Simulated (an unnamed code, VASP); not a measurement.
# Two plane-wave programs on ScTiC6N6

```
Sc Ti C N
1.0
     0.00000    5.54384    5.54384
     5.54384    0.00000    5.54384
     5.54384    5.54384    0.00000
Sc Ti C N
1 1 6 6
Cartesian
  5.5438 5.5438 5.5438
  0.0000 0.0000 0.0000
  2.1778 5.5438 5.5438
  5.5438 2.1778 5.5438
  5.5438 5.5438 2.1778
  8.9099 5.5438 5.5438
  5.5438 8.9099 5.5438
  5.5438 5.5438 8.9099
  3.3472 5.5438 5.5438
  5.5438 3.3472 5.5438
  5.5438 5.5438 3.3472
  7.7404 5.5438 5.5438
  5.5438 7.7404 5.5438
  5.5438 5.5438 7.7404
```

Alike in both runs: functional PBE; k mesh 4 × 4 × 4; occupations gaussian, width 0.1 eV; collinear spin.

The unnamed code relaxed the structure, and its values are those at the end. VASP's run is a single point on that final structure, the one shown.

```csv
,VASP,unnamed code
version,VASP 6.6.1,unnamed code
potentials or method,"VASP PAW PBE potentials, release 64 (Sc_sv, Ti_sv, C, N)","scalar-relativistic, plane waves, PAW"
plane-wave cutoff (eV),520,420
valence electrons in the cell,77,77
```

```tsv
	VASP	unnamed code	unnamed code less VASP
gap on the k mesh at the Fermi level (eV)	none	none	-
pressure (GPa)	0.5	0.1	-0.41
rms of the force components (eV/Å)	0.194	0.008	-0.1865
net moment per atom (μB)	0.07	0.07	0.000
size of the moment on the site where the two differ most (μB)	0.62	0.50	-0.113
```

Site moments also hang on the region over which each program counts them. A gap of «none» marks a metal or a gap that the smearing closes. One of these differences is far larger than is usual between the two programs; its cause wasn't traced.

Noted on VASP's run: the standard files for N, O and F lose accuracy on very short bonds.

How long it took:

|  | unnamed code | VASP |
| --- | --- | --- |
| wall time | 264 s | not given |
| run on | 1 thread | 1 core |
| processor | Arm Neoverse V1 | Intel Xeon 8259CL |
| launch command | `dft run input.yaml --threads 1 --pin off --max-ram 2560MiB --backend cpu --events-out ev --progress --plain --runs-dir out` | `mpirun -np 1 vasp_std > vasp.out` |

Each run was timed once on a shared host, so it is rough. The unnamed code's time covers its whole relaxation, of 8 steps. The unnamed code was a development build. These times show the scale of the cost.
